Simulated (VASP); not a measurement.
# Sn4P (P6/mmm) in VASP: single point with PBE

Aim: the single point of Sn4P with PBE.

All numbers are computed with VASP 6.6.1; they aren't measurements. Logs are shortened: lines on timing, memory, paths and dates and some standing lists are left out, and cuts for length are marked.

## (1) The cell of the first run

The structure is hexagonal, space group P6/mmm (No. 191). The conventional cell has a = 5.177 Å, b = 5.177 Å, c = 6.230 Å, α = 90.00°, β = 90.00°, γ = 120.00°. Within 3.9 Å of Sn (site symmetry -6m2) lie 5 Sn at 2.99 to 3.11 Å. Sn (site symmetry -6m2) has 5 Sn at 2.99 to 3.11 Å and 3 P at 2.99 Å within 3.9 Å. P (site symmetry 6/mmm) has 6 Sn at 2.99 Å within 3.9 Å.

The cell was generated, and may not be a known phase.

## (2) Single point, PBE

INCAR

```
SYSTEM = Sn4P
PREC = Accurate ; ENCUT = 500
EDIFF = 1E-6 ; ISMEAR = 0
SIGMA = 0.2 ; LREAL = .False.
LASPH = .True. ; NELM = 120
ALGO = Normal ; ISIF = 2
LWAVE = .False. ; LCHARG = .False.
GGA = PE ; NBANDS = 38
GGA_COMPAT = .False.
```

KPOINTS

```
regular mesh
0
Gamma
  4 4 3
  0 0 0
```

POSCAR

```
Sn4P
1.0
    5.1772374223      0.0000000000      0.0000000000
   -2.5886187112      4.4836191292      0.0000000000
    0.0000000000      0.0000000000      6.2296732825
Sn P
4 1
Direct
    0.3333333333      0.6666666667      0.5000000000
    0.6666666667      0.3333333333      0.5000000000
    0.3333333333      0.6666666667      0.0000000000
    0.6666666667      0.3333333333      0.0000000000
    0.0000000000      0.0000000000      0.0000000000
```

Potentials or basis: VASP PAW PBE potentials, release 64 (Sn_d, P).

On the command line:

```sh
$ cat potpaw_PBE.64/Sn_d/POTCAR potpaw_PBE.64/P/POTCAR > POTCAR
$ mpirun -np 1 vasp_std > vasp.out
```

OUTCAR:

```text
SYSTEM = Sn4P
   PREC = Accurate
   ENCUT = 500
   EDIFF = 1E-6
   ISMEAR = 0
   LREAL = .False.
   LASPH = .True.
   NELM = 120
   ISIF = 2
   GGA = PE

 ion  position               nearest neighbor table
   1  0.333  0.667  0.500-   2 2.99   2 2.99   2 2.99   3 3.11   3 3.11
   2  0.667  0.333  0.500-   1 2.99   1 2.99   1 2.99   4 3.11   4 3.11
   3  0.333  0.667  0.000-   4 2.99   5 2.99   4 2.99   5 2.99   5 2.99   4 2.99   1 3.11   1 3.11

   4  0.667  0.333  0.000-   3 2.99   5 2.99   3 2.99   5 2.99   5 2.99   3 2.99   2 3.11   2 3.11

   5  0.000  0.000  0.000-   3 2.99   4 2.99   4 2.99   3 2.99   4 2.99   3 2.99

  LATTYP: Found a hexagonal cell.
 ALAT       =     5.1772374223
 C/A-ratio  =     1.2032813592

  Lattice vectors:

 A1 = (   5.1772374223,   0.0000000000,   0.0000000000)
 A2 = (  -2.5886187112,   4.4836191292,   0.0000000000)
 A3 = (   0.0000000000,   0.0000000000,   6.2296732825)

Analysis of symmetry for initial positions (statically):
=====================================================================
 Subroutine PRICEL returns:
 Original cell was already a primitive cell.

 Routine SETGRP: Setting up the symmetry group for a
 hexagonal supercell.

 Subroutine GETGRP returns: Found 24 space group operations
 (whereof 24 operations were pure point group operations)
 out of a pool of 24 trial point group operations.

The static configuration has the point symmetry D_6h.

Analysis of symmetry for dynamics (positions and initial velocities):
=====================================================================
 Subroutine PRICEL returns:
 Original cell was already a primitive cell.

 Routine SETGRP: Setting up the symmetry group for a
 hexagonal supercell.

 Subroutine GETGRP returns: Found 24 space group operations
 (whereof 24 operations were pure point group operations)
 out of a pool of 24 trial point group operations.

The dynamic configuration has the point symmetry D_6h.

 Subroutine INISYM returns: Found 24 space group operations
 (whereof 24 operations are pure point group operations),
 and found     1 'primitive' translations

----------------------------------------------------------------------------------------

                                     Primitive cell

  volume of cell :     144.6079

  direct lattice vectors                    reciprocal lattice vectors
     5.177237422  0.000000000  0.000000000     0.193153205  0.111517055  0.000000000
    -2.588618711  4.483619129  0.000000000     0.000000000  0.223034110  0.000000000
     0.000000000  0.000000000  6.229673283     0.000000000  0.000000000  0.160522062

  length of vectors
     5.177237422  5.177237422  6.229673283     0.223034110  0.223034110  0.160522062

  position of ions in fractional coordinates (direct lattice)
     0.333333333  0.666666667  0.500000000
     0.666666667  0.333333333  0.500000000
     0.333333333  0.666666667  0.000000000
     0.666666667  0.333333333  0.000000000
     0.000000000  0.000000000  0.000000000

  ion indices of the primitive-cell ions
   primitive index   ion index
                 1           1
                 2           2
                 3           3
                 4           4
                 5           5

----------------------------------------------------------------------------------------

 KPOINTS: regular mesh

Automatic generation of k-mesh.
 Grid dimensions read from file:
 generate k-points for:    4    4    3

 Generating k-lattice:

  Cartesian coordinates                     Fractional coordinates (reciprocal lattice)
     0.048288301  0.027879264  0.000000000     0.250000000 -0.000000000  0.000000000
     0.000000000  0.055758527  0.000000000     0.000000000  0.250000000  0.000000000
     0.000000000  0.000000000  0.053507354     0.000000000  0.000000000  0.333333333

  Length of vectors
     0.055758527  0.055758527  0.053507354

  Shift w.r.t. Gamma in fractional coordinates (k-lattice)
     0.000000000  0.000000000  0.000000000

 Subroutine IBZKPT returns following result:
 ===========================================

 Found      8 irreducible k-points:

 Following reciprocal coordinates:
            Coordinates               Weight
  0.000000  0.000000  0.000000      1.000000
  0.250000  0.000000  0.000000      6.000000
  0.500000  0.000000  0.000000      3.000000
  0.250000  0.250000  0.000000      6.000000
  0.000000  0.000000  0.333333      2.000000
  0.250000  0.000000  0.333333     12.000000
  0.500000  0.000000  0.333333      6.000000
  0.250000  0.250000  0.333333     12.000000
   k-points           NKPTS =      8   k-points in BZ     NKDIM =      8   number of bands    NBANDS=     38
   number of dos      NEDOS =    301   number of ions     NIONS =      5
   total plane-waves  NPLWV =  76800
   dimension x,y,z NGX =    40 NGY =   40 NGZ =   48
   dimension x,y,z NGXF=    80 NGYF=   80 NGZF=   96
   ions per type =               4   1
   NGX,Y,Z   is equivalent  to a cutoff of  12.84, 12.84, 12.81 a.u.
   NGXF,Y,Z  is equivalent  to a cutoff of  25.69, 25.69, 25.62 a.u.
 SYSTEM =  Sn4P
   PREC   = accura    normal or accurate (medium, high low for compatibility)
   ISTART =      0    job   : 0-new  1-cont  2-samecut
   ICHARG =      2    charge: 1-file 2-atom 10-const
   ISPIN  =      1    spin polarized calculation?
   LNONCOLLINEAR =      F non collinear calculations
   LSORBIT =      F    spin-orbit coupling
   LASPH  =      T    aspherical Exc in radial PAW
   ENCUT  =  500.0 eV  36.75 Ry    6.06 a.u.   9.44  9.44 11.36*2*pi/ulx,y,z
   NELM   =    120;   NELMIN=  2; NELMDL= -5     # of ELM steps
   EDIFF  = 0.1E-05   stopping-criterion for ELM
   LREAL  =      F    real-space projection
   EDIFFG = 0.1E-04   stopping-criterion for IOM
   NSW    =      0    number of steps for IOM
   IBRION =     -1    ionic relax: 0-MD 1-quasi-New 2-CG
   NFREE  =      0    steps in history (QN), initial steepest desc. (CG)
   ISIF   =      2    stress and relaxation
   ISYM   =      2    0-nonsym 1-usesym 2-fastsym
   POTIM  = 0.5000    time-step for ionic-motion
   TEBEG  =    0.0;   TEEND  =   0.0 temperature during run
   PSTRESS=    0.0 pullay stress
   NELECT =      61.0000    total number of electrons
   NUPDOWN=      -1.0000    fix difference up-down
   EMIN   =  10.00;   EMAX   =-10.00  energy-range for DOS
   EFERMI =   0.00;   METHOD = LEGACY
   ISMEAR =     0;   SIGMA  =   0.20  broadening in eV -4-tet -1-fermi 0-gaus
   EFERMI_NEDOS =   21; number of points for ismear=-14 and -15
   IALGO  =     38    algorithm
   IMIX   =      4    mixing-type and parameters
     AMIX     =   0.40;   BMIX     =  1.00
     AMIX_MAG =   1.60;   BMIX_MAG =  1.00
  volume/ion in A,a.u.               =      28.92       195.17
  Fermi-wavevector in a.u.,A,eV,Ry     =   1.227781  2.320169 20.510036  1.507445
  Thomas-Fermi vector in A             =   2.362731
   LORBIT       =      0    0 simple, 1 ext, 2 COOP (PROOUT), +10 PAW based schemes
   GGA     = PE    functional components
   LHFCALC =     F    Hartree Fock is set to
   AEXX    =    0.0000 exact exchange contribution
   IVDW    =     0    specifies the selected vdW correction
   LEPSILON=     F    determine dielectric tensor
   LRPA    =     F    only Hartree local field effects (RPA)
 non-spin polarized calculation
 Gauss-broadening in eV      SIGMA  =   0.20
  energy-cutoff  :      500.00
  volume of cell :      144.61
 maximum number of plane-waves:      3692
 NGX is ok and might be reduce to    40

 number of electron      60.9999984 magnetization

 Free energy of the ion-electron system (eV)
  ---------------------------------------------------
  ext. energy  EPLUGINS =         0.00000000
  ---------------------------------------------------
  free energy    TOTEN  =       -19.23317964 eV

  energy without entropy =      -19.14895162  energy(sigma->0) =      -19.19106563

 E-fermi :   6.1683     XC(G=0):  -9.5678

 val. band max:        6.1655784967   @ k =   0.0000   0.0000   0.0000
 cond. band min:       6.2148824204   @ k =   0.2500   0.0000   0.3333
 fundamental gap:      0.0493039237
 Fermi energy:         6.1683060978

 k-point     1 :       0.0000    0.0000    0.0000
  band No.  band energies     occupation
      1     -15.5875      2.00000
      2     -15.5435      2.00000
      3     -15.5435      2.00000
      4     -15.4767      2.00000
      5     -15.4767      2.00000
      6     -15.4260      2.00000
[... 30 lines left out ...]
     37      11.5300      0.00000
     38      11.5303      0.00000

 k-point     2 :       0.2500    0.0000    0.0000
  band No.  band energies     occupation
      1     -15.5978      2.00000
      2     -15.5884      2.00000
      3     -15.5683      2.00000
      4     -15.4815      2.00000
      5     -15.4667      2.00000
      6     -15.4275      2.00000
[... 30 lines left out ...]
     37      10.5166      0.00000
     38      11.4053      0.00000

 k-point     3 :       0.5000    0.0000    0.0000
  band No.  band energies     occupation
      1     -15.6240      2.00000
      2     -15.6180      2.00000
      3     -15.5644      2.00000
      4     -15.4858      2.00000
      5     -15.4529      2.00000
      6     -15.4380      2.00000
[... 30 lines left out ...]
     37      10.4681      0.00000
     38      12.3453      0.00000

 k-point     4 :       0.2500    0.2500    0.0000
  band No.  band energies     occupation
      1     -15.6475      2.00000
      2     -15.5830      2.00000
      3     -15.5721      2.00000
      4     -15.4885      2.00000
      5     -15.4460      2.00000
      6     -15.4240      2.00000
[... 30 lines left out ...]
     37      11.2132      0.00000
     38      11.9249      0.00000

 k-point     5 :       0.0000    0.0000    0.3333
  band No.  band energies     occupation
      1     -15.5494      2.00000
      2     -15.5435      2.00000
      3     -15.5435      2.00000
      4     -15.4694      2.00000
      5     -15.4694      2.00000
      6     -15.4260      2.00000
[... 30 lines left out ...]
     37       8.8456      0.00000
     38      12.6587      0.00000

 k-point     6 :       0.2500    0.0000    0.3333
  band No.  band energies     occupation
      1     -15.5883      2.00000
      2     -15.5883      2.00000
      3     -15.5420      2.00000
      4     -15.4739      2.00000
      5     -15.4595      2.00000
      6     -15.3961      2.00000
[... 30 lines left out ...]
     37       9.8448      0.00000
     38      11.5042      0.00000

 k-point     7 :       0.5000    0.0000    0.3333
  band No.  band energies     occupation
      1     -15.6193      2.00000
      2     -15.6179      2.00000
      3     -15.5355      2.00000
      4     -15.4780      2.00000
      5     -15.4460      2.00000
      6     -15.3956      2.00000
[... 30 lines left out ...]
     37      10.3947      0.00000
     38      10.8360      0.00000

 k-point     8 :       0.2500    0.2500    0.3333
  band No.  band energies     occupation
      1     -15.6470      2.00000
      2     -15.5748      2.00000
      3     -15.5482      2.00000
      4     -15.4806      2.00000
      5     -15.4394      2.00000
      6     -15.4019      2.00000
[... 30 lines left out ...]
     37      10.1615      0.00000
     38      10.4525      0.00000

------------------------ aborting loop because EDIFF is reached ----------------------------------------

  FORCE on cell =-STRESS in cart. coord.  units (eV):
  Direction    XX          YY          ZZ          XY          YZ          ZX
  --------------------------------------------------------------------------------------
  -------------------------------------------------------------------------------------
  Total       -0.3293750     -0.3293750     -0.2017975      0.0000000      0.0000000      0.0000000
  in kB       -3.6492960     -3.6492960     -2.2358068      0.0000000      0.0000000      0.0000000
  external PRESSURE =      -3.1781329 kB  Pullay stress =       0.0000000 kB

 VOLUME and BASIS-vectors are now :
 -----------------------------------------------------------------------------
  energy-cutoff  :      500.00
  volume of cell :      144.61
      direct lattice vectors                 reciprocal lattice vectors
     5.177237422  0.000000000  0.000000000     0.193153205  0.111517055  0.000000000
    -2.588618711  4.483619129  0.000000000     0.000000000  0.223034110  0.000000000
     0.000000000  0.000000000  6.229673283     0.000000000  0.000000000  0.160522062

 POSITION                                       TOTAL-FORCE (eV/Angst)
 -----------------------------------------------------------------------------------
     -0.00000      2.98908      3.11484         0.000000      0.000000      0.000000
      2.58862      1.49454      3.11484        -0.000000      0.000000     -0.000000
     -0.00000      2.98908      0.00000        -0.000000      0.000000      0.000000
      2.58862      1.49454      0.00000         0.000000      0.000000     -0.000000
      0.00000      0.00000      0.00000         0.000000      0.000000      0.000000
 -----------------------------------------------------------------------------------
    total drift:                                0.000000     -0.000000     -0.000000

  FREE ENERGIE OF THE ION-ELECTRON SYSTEM (eV)
  ---------------------------------------------------
  free  energy   TOTEN  =       -19.2331796441 eV

  energy  without entropy=      -19.1489516185  energy(sigma->0) =      -19.19106563
```

It took 47 s on 1 thread of AMD EPYC (Zen 3), shared host; peak memory 0.23 GiB.

Results:

```
Free energy            : -19.2332 eV
Pressure               : -0.3 GPa
Band gap on the k mesh : zero (an odd number of electrons rules out a gap without spin polarisation)
```

Caveat: spin-orbit coupling is left out, which moves the levels of the heavy elements.

The gap in the log of VASP goes by the Fermi energy; the results here count the filled bands.